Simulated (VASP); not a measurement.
Input of a VASP 6.6.1 run:

INCAR

```
SYSTEM = TaWSe2S2
ALGO     = Normal         ! electronic algorithm
DIPOL    = 0.5 0.5 0.502
EDIFF    = 1E-6           ! SCF threshold, eV
ENCUT    = 400            ! plane-wave cutoff, eV
GGA      = PS             ! functional
GGA_COMPAT= .False.      
IDIPOL   = 3            
ISIF     = 2              ! what is computed and relaxed
ISMEAR   = 0              ! smearing method
IVDW     = 12             ! dispersion correction
LASPH    = .True.         ! aspherical terms in the spheres
LCHARG   = .True.         ! write CHGCAR
LDIPOL   = .True.       
LELF     = .True.         ! ELF
LREAL    = .False.        ! projectors in reciprocal space
LVACPOTAV= .True.       
LVHAR    = .True.       
LWAVE    = .False.        ! write WAVECAR
NBANDS   = 34             ! bands
NELM     = 120            ! most SCF steps
NELMDL   = -8           
PREC     = Accurate       ! precision mode
SIGMA    = 0.04           ! smearing width, eV
```

The input KPOINTS:

```
k-points
0
Gamma
  12 12 1
  0 0 0
```

File POSCAR:

```
TaWSe2S2
1.0
    3.2573325138      0.0000000000      0.0000000000
   -1.6286662569      2.8209327055      0.0000000000
    0.0000000000      0.0000000000     24.6800000000
Se W S Ta
2 1 2 1
Direct
    0.6666666667      0.3333333333      0.3019894221
    0.6666666667      0.3333333333      0.4375671620
    0.3333333333      0.6666666667      0.3698629897
    0.6666666667      0.3333333333      0.5716813159
    0.6666666667      0.3333333333      0.6986207470
    0.3333333333      0.6666666667      0.6348650731
```

Potentials or basis: VASP PAW PBE potentials, release 64 (Se, W_sv, S, Ta_pv).

Launch:

```sh
$ cat potpaw_PBE.64/Se/POTCAR potpaw_PBE.64/W_sv/POTCAR potpaw_PBE.64/S/POTCAR potpaw_PBE.64/Ta_pv/POTCAR > POTCAR
$ mpirun -np 1 vasp_std > vasp.out
```

(1) Predict the largest force.

(2) Estimate the band gap on the k mesh.

## Answers

(1) 0.064 eV/Å.

(2) zero (an odd number of electrons rules out a gap without spin polarisation).

Caveat: the PAW data sets were made with another functional, which shifts forces and pressure a little; spin-orbit coupling is left out, which moves the levels of the heavy elements; an odd number of electrons without spin polarisation forces a metal; a magnetic or distorted state may lie lower.

Time and hardware: the PBEsol+D3(BJ) single point behind this (6 atoms in its input) took 6.2 min of wall time on one MPI rank of Intel Xeon 8481C. The host was shared with other jobs, which can slow a run.
